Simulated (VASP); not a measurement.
Runs of VASP 6.6.1 on GaP. The structure is that of space group F-43m (No. 216), or close to it. The cells are those of the table. 

```tsv
level	cell	k mesh	cutoff (eV)	smearing	gap on the mesh (eV)	pressure (GPa)
PBE	a = 3.854 Å, angles 60.0°, 2 atoms	4 × 4 × 4	500	gaussian 0.01 eV	1.63	2.8
r2SCAN	a = 3.854 Å, angles 60.0°, 2 atoms	8 × 8 × 8	550	gaussian 0.01 eV	1.90	0.0
PBE	a = 3.854 Å, angles 60.0°, 2 atoms	8 × 8 × 8	500	fermi-dirac 0.02 eV	1.64	2.4
PBE	a = 3.852, b = 3.852, c = 3.816 Å, angles 60.3, 60.3, 59.4°, 2 atoms	8 × 8 × 8	500	fermi-dirac 0.02 eV	1.53	3.4
PBE	a = 3.852, b = 3.852, c = 3.816 Å, angles 60.3, 60.3, 59.4°, 2 atoms	4 × 4 × 4	500	gaussian 0.01 eV	1.53	3.9
PBE	a = 3.854, b = 3.854, c = 3.806 Å, angles 60.4, 60.4, 60.8°, 2 atoms	4 × 4 × 4	500	gaussian 0.01 eV	1.40	(c)
PBE	a = 3.854, b = 3.835, c = 3.835 Å, angles 60.3, 59.8, 59.8°, 2 atoms	4 × 4 × 4	500	gaussian 0.01 eV	1.52	3.7
PBE	a = 3.984 Å, angles 57.9°, 2 atoms	4 × 4 × 4	500	gaussian 0.01 eV	(a)	-1.0
PBE	a = 3.854, b = 3.835, c = 3.835 Å, angles 60.3, 59.8, 59.8°, 2 atoms	8 × 8 × 8	500	fermi-dirac 0.02 eV	1.53	(b)
PBE	a = 3.984 Å, angles 57.9°, 2 atoms	8 × 8 × 8	500	fermi-dirac 0.02 eV	1.21	-1.3
```

Alike in all rows: task single point; potentials or basis VASP PAW PBE potentials, release 64 (Ga_d, P); no spin polarisation.

Task: Fill in the values left out.

Result: (a) 1.20; (b) 3.3; (c) 2.9.

Caveats: some runs use coarse meshes; the PAW data sets were made with another functional, which shifts forces and pressure a little (some runs).

A k mesh can miss the band edges, and the runs leave out spin-orbit coupling on Ga.

Wall time of the runs with 2 atoms in the input: PBE single point (9 runs), 3.6 to 18 s each; r2SCAN single point, 40 s. They ran on one MPI rank of Intel Xeon 6975P-C (Granite Rapids). Launch command: `mpirun -np 1 vasp_std > vasp.out`. Each time covers all that its run computed. The hosts were shared, so the times are rough.
